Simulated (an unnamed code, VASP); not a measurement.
**One calculation of B, two programs**

```
B
1.0
     1.71083    0.00000    0.00000
    -0.85542    1.48162    0.00000
     0.00000    0.00000   26.42201
B
6
Direct
  0.66667 0.33333 0.91672
  0.00000 0.00000 0.25000
  0.66667 0.33333 0.58328
  0.33333 0.66667 0.41672
  0.00000 0.00000 0.75000
  0.33333 0.66667 0.08328
```

Alike in both runs: functional PBE; k mesh 24 × 24 × 2; occupations gaussian, width 0.1 eV; no spin polarisation.

The unnamed code relaxed the structure, and its values are those at the end. VASP's run is a single point on that final structure, the one shown.

|  | VASP | unnamed code |
| --- | --- | --- |
| version | VASP 6.6.1 | unnamed code |
| potentials or method | VASP PAW PBE potentials, release 64 (B) | scalar-relativistic, plane waves, PAW |
| plane-wave cutoff (eV) | 520 | 420 |
| valence electrons in the cell | 18 | 18 |

|  | VASP | unnamed code | unnamed code less VASP |
| --- | --- | --- | --- |
| gap on the k mesh at the Fermi level (eV) | none | none | - |
| pressure (GPa) | 0.0 | 0.0 | +0.06 |

A gap of «none» marks a metal or a gap that the smearing closes.

Cost of the runs:

- unnamed code: 27 s of wall time on 1 thread of an Arm Neoverse V2, started by `dft run input.yaml --threads 1 --pin off --max-ram 2560MiB --backend cpu --events-out ev --progress --plain --runs-dir out`.

Each run was timed once on a shared host, so it is rough. The unnamed code's time covers its whole relaxation, of 4 steps. The unnamed code was a development build. These times show the scale of the cost.
